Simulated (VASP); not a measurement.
# MgZn3O4: relaxation of cell and atoms with PBE

The system is MgZn3O4.

```
Mg Zn O
1.0
     3.05114    0.00000    0.00000
     0.00000    3.05114    0.00000
     0.00000    0.00000    8.61771
Mg Zn O
1 3 4
Direct
  0.00000 0.00000 0.00000
  0.50000 0.50000 0.24981
  0.00000 0.00000 0.50000
  0.50000 0.50000 0.75019
  0.00000 0.00000 0.24764
  0.50000 0.50000 0.50000
  0.00000 0.00000 0.75236
  0.50000 0.50000 0.00000
```

| Item | Value |
| --- | --- |
| Program | VASP 6.6.1 |
| Task | relaxation of cell and atoms |
| Functional | PBE |
| Potentials or basis | VASP PAW PBE potentials, release 64 (Mg, Zn, O) |
| Cutoff | 600 eV |
| k mesh | 10 × 10 × 4 |
| Occupations | gaussian, width 0.02 eV |
| Spin | no spin polarisation |
| Dipole correction | no |
| Further INCAR settings | ALGO = Normal; EDIFF = 1e-07; IBRION = 2; EDIFFG = -0.01; NSW = 100; ISIF = 3 |

```json
{
 "Relaxed volume": "10.05 Å³/atom",
 "Relaxed cell": "a = 3.053 Å, b = 3.053 Å, c = 8.626 Å, α = 90.00°, β = 90.00°, γ = 90.00°",
 "Space group after relaxing (to 0.1 Å)": "P4/mmm (No. 123)",
 "Energy gained by relaxing": "0.0 meV/atom",
 "Ionic steps": "7",
 "Pressure after relaxing": "0.0 GPa",
 "Largest force after relaxing": "0.004 eV/Å",
 "Band gap on the k mesh": "1.10 eV (least direct gap 2.24 eV)"
}
```

Forces in eV/Å, atoms in the order of the input:
```
Mg   0.000  0.000  0.000
Zn   0.000  0.000 -0.004
Zn   0.000  0.000  0.000
Zn   0.000  0.000  0.004
O    0.000  0.000  0.002
O    0.000  0.000  0.000
O    0.000  0.000 -0.002
O    0.000  0.000  0.000
```

Step by step:
```
step  energy change (eV)  largest force (eV/Å)  pressure (GPa)  volume (Å³)
   1              0.0000                0.0464            0.34        80.23
   2             -0.0003                0.0172           -0.17        80.47
   3             -0.0003                0.0236           -0.07        80.42
   4             -0.0003                0.0116           -0.03        80.40
   5             -0.0004                0.0150            0.03        80.37
   6             -0.0004                0.0144            0.02        80.38
   7             -0.0004                0.0044            0.01        80.38
```

Final structure:
```yaml
crystal:
  lattice:
    - [3.05273, 0.00000, 0.00000]
    - [0.00000, 3.05273, 0.00000]
    - [0.00000, 0.00000, 8.62558]
  atoms:
    - { symbol: Mg, position: [0.00000, 0.00000, 0.00000] }
    - { symbol: Zn, position: [0.50000, 0.50000, 0.24961] }
    - { symbol: Zn, position: [0.00000, 0.00000, 0.50000] }
    - { symbol: Zn, position: [0.50000, 0.50000, 0.75039] }
    - { symbol: O, position: [0.00000, 0.00000, 0.24709] }
    - { symbol: O, position: [0.50000, 0.50000, 0.50000] }
    - { symbol: O, position: [0.00000, 0.00000, 0.75291] }
    - { symbol: O, position: [0.50000, 0.50000, 0.00000] }
```

Levels at points of the mesh, in eV from the valence-band top:
```csv
k point,band 27,band 28,band 29,band 30,band 31,band 32,band 33,band 34,band 35,band 36
"(0.00, 0.00, 0.00)",-1.64,-1.64,-1.21,-1.14,-1.14,1.10,4.19,4.74,6.58,9.65
"(0.50, 0.00, 0.00)",-0.70,-0.14,-0.13,-0.07,0.00,5.50,5.59,6.75,6.86,8.83
"(0.50, 0.50, 0.00)",-2.49,-2.48,-2.48,-2.34,-2.09,4.04,4.93,6.66,9.78,9.78
"(0.00, 0.00, 0.50)",-2.07,-1.49,-1.49,-1.16,-1.16,2.53,2.91,4.69,6.94,9.68
"(0.50, 0.00, 0.50)",-1.05,-0.95,-0.15,-0.13,-0.08,5.88,6.14,6.18,6.72,8.66
"(0.50, 0.50, 0.50)",-2.55,-2.55,-2.35,-2.22,-2.20,5.10,5.13,5.18,9.19,9.76
```

Wall time 4.6 min on 1 thread of Intel(R) Xeon(R) 6975P-C (Granite Rapids), on a shared host, peak memory 0.34 GiB.

A k mesh can miss the band edges.
